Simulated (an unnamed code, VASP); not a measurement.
## Tm: VASP beside the unnamed code

```
CELL_PARAMETERS angstrom
3.53750 0.00000 0.00000
-1.76875 3.06356 0.00000
0.00000 0.00000 5.55460
ATOMIC_POSITIONS crystal
Tm 0.66667 0.33333 0.75000
Tm 0.33333 0.66667 0.25000
```

Alike in both runs: task single point; functional PBEsol; k mesh 9 × 9 × 5; occupations fermi-dirac, width 0.05 eV; no spin polarisation.

|  | VASP | unnamed code |
| --- | --- | --- |
| version | VASP 6.6.1 | unnamed code |
| potentials or method | VASP PAW PBE potentials, release 64 (Tm) | unnamed-code PAW |
| plane-wave cutoff (eV) | 690 | 420 |
| valence electrons in the cell | 46 | 46 |

```csv
,VASP,unnamed code,unnamed code less VASP
gap on the k mesh at the Fermi level (eV),none,none,-
pressure (GPa),0.9,0.9,+0.04
"traceless stress, the component that is largest in VASP (GPa)",1.83,1.78,-0.047
```

VASP's potentials were made for PBE, not for PBEsol. A gap of «none» marks a metal or a gap that the smearing closes. With one functional, cell and mesh, what is left measures potentials, basis and numerics.

Spin-orbit coupling is off throughout.

Run times:

- unnamed code: 2.8 s of wall time on 2 threads of an Arm Neoverse V1, started by `dft run input.yaml --threads 2 --pin off --max-ram 5632MiB --backend cpu --events-out ev --progress --plain --runs-dir out`.

Each time is that of a single run on a host shared with other jobs, which can slow it. A time includes anything else that the run computed. The unnamed code was a development build. These times show the scale of the cost.
